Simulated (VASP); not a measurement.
Si8O, 9 atoms in the cell. The cell holds a slab with vacuum, 9 atoms: a = 3.851 Å, b = 6.365 Å, c = 19.753 Å, α = 90.00°, β = 90.00°, γ = 90.00°. 

| Property | Result |
| --- | --- |
| Program | VASP 6.6.1 |
| Task | single point |
| Functional | PBE |
| Potentials or basis | VASP PAW PBE potentials, release 64 (Si, O) |
| Cutoff | 520 eV |
| k mesh | 7 × 4 × 1 |
| Occupations | gaussian, width 0.05 eV |
| Spin | collinear spin, ferromagnetic start |
| Starting moments | [0.0, 0.0, 0.0, 0.0, 0.0, 0.0, 0.0, 0.0, 2.0] μB |
| Dipole correction | yes |
| Further INCAR settings | ALGO = Normal; EDIFF = 1e-07; NBANDS = 33 |

Potentials or basis: VASP PAW PBE potentials, release 64 (Si, O).

The run is started by

```bash
$ cat potpaw_PBE.64/Si/POTCAR potpaw_PBE.64/O/POTCAR > POTCAR
$ mpirun -np 1 vasp_std > vasp.out
```

Hardware: 1 thread of Intel(R) Xeon(R) Platinum 8259CL CPU @ 2.50GHz (Skylake/Cascade Lake), on a shared host.

Problem. How long does it take, and how much memory?

Solution. It took 18 min on 1 thread of Intel(R) Xeon(R) Platinum 8259CL CPU @ 2.50GHz (Skylake/Cascade Lake), on a shared host, peak memory 0.82 GiB. Counts: scf iterations 37, k points 12.
